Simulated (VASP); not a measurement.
## NaScTe2: relaxation of cell and atoms with r2SCAN

Crystal: NaScTe2.

```xyz
4
Lattice="4.3196 0.0000 0.0000 0.0000 4.3196 0.0000 0.0000 0.0000 5.9273" Properties=species:S:1:pos:R:3 pbc="T T T"
Na    0.0000    0.0000    0.0000
Te    0.0000    0.0000    2.9637
Te    2.1598    2.1598    0.0000
Sc    2.1598    2.1598    2.9637
```

| Quantity | Value |
| --- | --- |
| Program | VASP 6.6.1 |
| Task | relaxation of cell and atoms |
| Functional | r2SCAN |
| Potentials or basis | VASP PAW PBE potentials, release 64 (Na_pv, Te, Sc_sv) |
| Cutoff | 600 eV |
| k mesh | 6 × 6 × 4 |
| Occupations | fermi-dirac, width 0.02 eV |
| Spin | no spin polarisation |
| Dipole correction | no |
| Further INCAR settings | ALGO = Normal; EDIFF = 1e-07; IBRION = 2; EDIFFG = -0.005; NSW = 80; ISIF = 3 |

- Relaxed volume: 27.43 Å³/atom
- Relaxed cell: a = 4.312 Å, b = 4.312 Å, c = 5.900 Å, α = 90.00°, β = 90.00°, γ = 90.00°
- Space group after relaxing (to 0.1 Å): P4/mmm (No. 123)
- Energy gained by relaxing: 0.4 meV/atom
- Ionic steps: 4
- Pressure after relaxing: 0.0 GPa
- Band gap on the k mesh: zero (bands 15 and 16 overlap by 0.10 eV)

Step by step:
```csv
step,energy change (eV),largest force (eV/Å),pressure (GPa),volume (Å³)
1,0.0000,0.0000,-0.40,110.60
2,-0.0016,0.0000,0.11,109.50
3,-0.0017,0.0000,0.04,109.66
4,-0.0017,0.0000,0.01,109.72
```

Final structure:
```xyz
4
Lattice="4.3123 0.0000 0.0000 0.0000 4.3123 0.0000 0.0000 0.0000 5.9001" Properties=species:S:1:pos:R:3 pbc="T T T"
Na    0.0000    0.0000    0.0000
Te    0.0000    0.0000    2.9500
Te    2.1561    2.1561    0.0000
Sc    2.1561    2.1561    2.9500
```

Levels at points of the mesh, in eV from the Fermi level:
| k point | band 11 | band 12 | band 13 | band 14 | band 15 | band 16 | band 17 | band 18 | band 19 |
| --- | --- | --- | --- | --- | --- | --- | --- | --- | --- |
| (0.00, 0.00, 0.00) | -1.93 | -1.93 | -0.11 | -0.02 | 0.10 | 0.10 | 0.79 | 1.18 | 1.18 |
| (0.50, 0.00, 0.00) | -2.59 | -2.47 | -2.43 | -2.14 | -0.28 | 1.30 | 1.51 | 1.84 | 1.90 |
| (0.50, 0.50, 0.00) | -3.93 | -1.66 | -1.59 | -1.31 | -1.31 | 0.50 | 0.50 | 1.36 | 1.78 |
| (0.00, 0.00, 0.50) | -2.24 | -1.65 | -1.65 | -0.86 | -0.86 | 0.02 | 0.79 | 2.04 | 2.10 |
| (0.50, 0.00, 0.50) | -3.90 | -2.58 | -2.38 | -0.64 | -0.40 | 1.55 | 1.95 | 2.15 | 3.62 |
| (0.50, 0.50, 0.50) | -3.52 | -2.94 | -2.51 | -2.51 | -1.98 | 1.48 | 1.67 | 1.67 | 1.78 |

Run time: 19 min on 1 thread of AMD EPYC 7R13, with other jobs on the host, peak memory 0.33 GiB.

Caveat: semilocal functionals underestimate gaps, and a narrow one can read as zero; the PAW data sets were made with another functional, which shifts forces and pressure a little; spin-orbit coupling is left out, which moves the levels of the heavy elements.
